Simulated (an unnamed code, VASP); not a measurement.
# Two plane-wave programs on AlNi

```
Al Ni
1.0
    -2.89308    0.00000   -2.89308
     0.00000   -2.89308   -2.89308
    -2.89308   -2.89308    0.00000
Al Ni
2 2
Direct
  0.00000 0.00000 0.96334
  0.50000 0.50000 0.53666
  0.25000 0.25000 0.25000
  0.75000 0.75000 0.75000
```

Change from the starting cell: mode 10 (327.7 1/cm) frozen in, largest displacement -0.150 Å.

Alike in both runs: task single point; functional PBE; k mesh 18 × 18 × 18; occupations gaussian, width 0.15 eV; no spin polarisation.

|  | VASP | unnamed code |
| --- | --- | --- |
| version | VASP 6.6.1 | unnamed code |
| potentials or method | VASP PAW PBE potentials, release 64 (Al, Ni) | scalar-relativistic, plane waves, PAW |
| plane-wave cutoff (eV) | 520 | 420 |
| valence electrons in the cell | 26 | 42 |

```tsv
	VASP	unnamed code	unnamed code less VASP
gap on the k mesh at the Fermi level (eV)	none	none	-
pressure (GPa)	2.2	2.3	+0.04
traceless stress, the component that is largest in VASP (GPa)	1.15	1.15	+0.006
rms of the force components (eV/Å)	0.680	0.679	-0.0010
```

Atom by atom the forces differ by 0.001 eV/Å (rms over components). A gap of «none» marks a metal or a gap that the smearing closes. The functional is the same, so the differences come from potentials, cutoffs and numerics. VASP's potentials hold 26 valence electrons a cell and the unnamed code's 42, so a difference there can come from the potentials and not from the codes.

Run times:

- unnamed code: 18 s of wall time on 2 threads of an Arm Neoverse V2, started by `dft run input.yaml --threads 2 --pin off --max-ram 5120MiB --backend cpu --events-out ev --progress --plain --runs-dir out`.

Each time is that of a single run on a host shared with other jobs, which can slow it. A run may also have computed things that aren't shown. The unnamed code was a development build. These times show the scale of the cost.
